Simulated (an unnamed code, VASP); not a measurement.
# C in VASP and in the unnamed code

File INCAR:

```
SYSTEM = C
ALGO     = Normal         ! electronic algorithm
EDIFF    = 1E-7           ! SCF threshold, eV
EDIFFG   = -0.04          ! ionic threshold
ENCUT    = 910            ! plane-wave cutoff, eV
GGA      = PE             ! functional
GGA_COMPAT= .False.      
IBRION   = 2              ! ionic algorithm
ISIF     = 3              ! what is computed and relaxed
ISMEAR   = 0              ! smearing method
LASPH    = .True.         ! aspherical terms in the spheres
LCHARG   = .False.        ! write CHGCAR
LREAL    = .False.        ! projectors in reciprocal space
LWAVE    = .False.        ! write WAVECAR
NELM     = 120            ! most SCF steps
NELMIN   = 4            
NSW      = 90             ! ionic steps
PREC     = Accurate       ! precision mode
SIGMA    = 0.1            ! smearing width, eV
```

The input KPOINTS:

```
k-points
0
Gamma
  6 6 6
  0 0 0
```

File POSCAR:

```
C
1.0
    3.4605991900      0.0000000000      0.0000000000
    0.0000000000      3.4605991900      0.0000000000
    0.0000000000      0.0000000000      3.5491583900
C
8
Direct
    0.2058192000      0.4510069400      0.9491785700
    0.0489930600      0.2941808000      0.5508214300
    0.9510069400      0.7058192000      0.5508214300
    0.4510069400      0.7941808000      0.0508214300
    0.7941808000      0.5489930600      0.9491785700
    0.7058192000      0.0489930600      0.4491785700
    0.2941808000      0.9510069400      0.4491785700
    0.5489930600      0.2058192000      0.0508214300
```

Input for the unnamed code:

```yaml
crystal:
  lattice:
    - [3.46059919, 0.0, 0.0]
    - [0.0, 3.46059919, 0.0]
    - [0.0, 0.0, 3.54915839]
  atoms:
    - { symbol: C, position: [0.2058192, 0.45100694, 0.94917857] }
    - { symbol: C, position: [0.04899306, 0.2941808, 0.55082143] }
    - { symbol: C, position: [0.95100694, 0.7058192, 0.55082143] }
    - { symbol: C, position: [0.45100694, 0.7941808, 0.05082143] }
    - { symbol: C, position: [0.7941808, 0.54899306, 0.94917857] }
    - { symbol: C, position: [0.7058192, 0.04899306, 0.44917857] }
    - { symbol: C, position: [0.2941808, 0.95100694, 0.44917857] }
    - { symbol: C, position: [0.54899306, 0.2058192, 0.05082143] }
basis:
  ecutwfc: 420
kpoints:
  mp_grid: { grid: [6, 6, 6] }
hamiltonian:
  xc: pbe
scf:
  occupations: { method: gaussian, width: 0.1 }
  lower_state_search: "off"
output:
  forces: true
  stress: true
  eigenvalues: true
relax:
  adjacent_minimum: "off"
  f_tol: 0.04
  max_steps: 70
  cell: { stress_tol: 0.4 }
```

Alike in both runs: task relaxation of cell and atoms; functional PBE; k mesh 6 × 6 × 6; occupations gaussian, width 0.1 eV; no spin polarisation.

|  | VASP | unnamed code |
| --- | --- | --- |
| version | VASP 6.6.1 | unnamed code |
| potentials or method | VASP PAW PBE potentials, release 64 (C_h), cutoff 910 eV | scalar-relativistic, plane waves, PAW |
| valence electrons in the cell | 32 | 32 |

```csv
,VASP,unnamed code,unnamed code less VASP
"gap on the k mesh at the Fermi level, each at its own relaxed structure (eV)",none,none,-
relaxed volume (Å³/atom),7.74,11.36,+3.615
relaxed cell length with the largest relative difference (Å),5.236,7.653,+2.4170
```

A gap of «none» marks a metal or a gap that the smearing closes. One of these differences is far larger than is usual between the two programs; its cause wasn't traced.

Noted on VASP's run: the cutoff is short for stress, so the pressure is rough; the volume moved by over 15 %.

Run times:

- unnamed code: 209 s of wall time on 1 thread of an Arm Neoverse V1, started by `dft run input.yaml --threads 1 --pin off --max-ram 2560MiB --backend cpu --events-out ev --progress --plain --runs-dir out`.

Each run was timed once on a shared host, so it is rough. The unnamed code's time covers its whole relaxation, of 34 steps. The unnamed code was a development build.
